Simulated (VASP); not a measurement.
Runs of VASP 6.6.1 on ScF3. The structure is that of space group Pm-3m (No. 221), or close to it. The cells are those of the table. 

```tsv
cell	gap on the mesh (eV)	pressure (GPa)
a = 3.812 Å, 4 atoms	6.94	(c)
a = 3.912, b = 3.912, c = 4.012 Å, 4 atoms	(b)	3.2
a = 3.912, b = 3.912, c = 3.812 Å, 4 atoms	(a)	10.2
a = 3.812, b = 3.812, c = 3.912 Å, 4 atoms	6.76	14.3
```

Alike in all rows: task single point; level LDA; potentials or basis VASP PAW LDA potentials, release 64 (Sc_sv, F); no spin polarisation; k mesh 6 × 6 × 6; cutoff (eV) 600; smearing gaussian 0.05 eV.

Task: Estimate the missing entries.

Result: (a) 6.61; (b) 6.38; (c) 18.6.

Caveats: the cell stands under pressure (at least some runs); the stress differs along the axes, from -2 to 6 GPa (at least some runs); the stress differs along the axes, from 7 to 16 GPa (at least some runs); the stress differs along the axes, from 8 to 18 GPa (at least some runs).

A k mesh can miss the band edges.

Run times: 4 timed runs behind this (LDA single point; inputs of 4 atoms) took 21 to 76 s of wall time each, on one MPI rank of Intel Xeon 8481C. Launch command: `mpirun -np 1 vasp_std > vasp.out`. The hosts were shared with other jobs.
